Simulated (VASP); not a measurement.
Write the native input for VASP 6.6.1 that does the following.

```yaml
Task: single point
Functional: PBEsol
Potentials_or_basis: VASP PAW PBE potentials, release 64 (Sr_sv)
Cutoff: 500 eV
k_mesh: 12 × 12 × 12
Occupations: fermi-dirac, width 0.15 eV
Spin: no spin polarisation
Dipole_correction: no
Further_INCAR_settings: ALGO = Normal; EDIFF = 1e-06; NBANDS = 11
```

The structure of Sr lies in POSCAR:

```
Sr
1.0
    0.0000000000      2.9695452298      2.9695452298
    2.9695452298      0.0000000000      2.9695452298
    2.9695452298      2.9695452298      0.0000000000
Sr
1
Direct
    0.0000000000      0.0000000000      0.0000000000
```

One way to write it, as run:

INCAR

```
  PREC = Accurate
  ENCUT = 500
  EDIFF = 1E-6
  ISMEAR = -1
  SIGMA = 0.15
  LREAL = False
  LASPH = True
  NELM = 120
  ALGO = Normal
  ISIF = 2
  LWAVE = False
  LCHARG = True
  GGA = PS
  LELF = True
  LVHAR = True
  NBANDS = 11
  GGA_COMPAT = False
```

KPOINTS

```
regular mesh
0
Gamma
  12 12 12
```

Potentials or basis: VASP PAW PBE potentials, release 64 (Sr_sv).

Launch:

```sh
$ cat potpaw_PBE.64/Sr_sv/POTCAR > POTCAR
$ mpirun -np 1 vasp_std > vasp.out
```

It gave:

The pressure is 0.0 GPa. The band gap on the k mesh is zero (bands 5 and 6 overlap by 0.01 eV).

Caveat: the PAW data sets were made with another functional, which shifts forces and pressure a little.

Wall time 29 s on 1 thread of Intel Xeon 8259CL, with other jobs on the host, peak memory 0.19 GiB.
